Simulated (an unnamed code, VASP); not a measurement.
**SnO2: VASP beside the unnamed code**

```xyz
6
Lattice="4.9510 0.0000 0.0000 0.0000 4.9510 0.0000 0.0000 0.0000 3.3281" Properties=species:S:1:pos:R:3 pbc="T T T"
Sn    0.0000    0.0000    0.0000
Sn    2.4755    2.4755    1.6640
O     1.5315    1.5315    0.0000
O     0.9440    4.0070    1.6640
O     4.0070    0.9440    1.6640
O     3.4195    3.4195    0.0000
```

Change from the starting cell: hydrostatic strain +4.0%.

Alike in both runs: task single point; functional PBE; k mesh 6 × 6 × 8; occupations fermi-dirac, width 0.02 eV; no spin polarisation.

```csv
,VASP,unnamed code
version,VASP 6.6.1,unnamed code
potentials or method,"VASP PAW PBE potentials, release 64 (Sn_d, O)","plane waves, PAW"
plane-wave cutoff (eV),520,420
valence electrons in the cell,52,52
```

The unnamed code gave:

* pressure (GPa): -11.1
* traceless stress, the component that is largest in VASP (GPa): -2.82
* rms of the force components (eV/Å): 0.028

Estimate VASP's values.

pressure (GPa): -10.7; traceless stress, the component that is largest in VASP (GPa): -2.61; rms of the force components (eV/Å): 0.037.

Atom by atom the forces differ by 0.009 eV/Å (rms over components).

Time and hardware:

- unnamed code: 3.1 s of wall time on 2 threads of an AMD EPYC 7R13 (Zen 3), started by `dft run input.yaml --threads 2 --pin off --max-ram 20275MiB --backend cpu --events-out ev --progress --plain --runs-dir out`.

Each run was timed once on a shared host, so it is rough. A run may also have computed things that aren't shown. The unnamed code was a development build. These times show the scale of the cost.
